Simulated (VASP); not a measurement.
A run of VASP 6.6.1 is set up as follows.

The input INCAR:

```
PREC = Accurate
ENCUT = 520
EDIFF = 1E-6
ISMEAR = 0
SIGMA = 0.02
LREAL = F
LASPH = T
NELM = 100
ALGO = Normal
ISIF = 2
LWAVE = F
LCHARG = F
GGA = PE
NBANDS = 50
```

KPOINTS

```
regular mesh
0
Gamma
  8 8 4
```

Contents of POSCAR:

```
SnPb3O4
1.0
    4.0092511795      0.0000000000      0.0000000000
    0.0000000000      4.0092511795      0.0000000000
    0.0000000000      0.0000000000     11.1984588714
Sn Pb O
1 3 4
Direct
    0.5000000000      0.5000000000      0.3940021469
    0.0000000000      0.0000000000      0.1147061136
    0.0000000000      0.0000000000      0.6014886947
    0.5000000000      0.5000000000      0.8986430348
    0.0000000000      0.5000000000      0.0047017221
    0.0000000000      0.5000000000      0.4908777830
    0.5000000000      0.0000000000      0.0047017221
    0.5000000000      0.0000000000      0.4908777830
```

Potentials or basis: VASP PAW PBE potentials, release 64 (Sn_d, Pb_d, O).

Command:

```sh
$ cat potpaw_PBE.64/Sn_d/POTCAR potpaw_PBE.64/Pb_d/POTCAR potpaw_PBE.64/O/POTCAR > POTCAR
$ mpirun -np 1 vasp_std > vasp.out
```

What does it give for the largest force?

0.066 eV/Å.

Estimate the pressure.

-0.2 GPa.

Stress tensor (GPa, compression positive):
```
-0.22  0.00  0.00
 0.00 -0.22  0.00
 0.00  0.00 -0.14
```

Time and hardware: the PBE single point behind this (8 atoms in its input) took 6.8 min on one MPI rank of Intel Xeon Platinum 8559C (Emerald Rapids). The host was shared with other jobs.
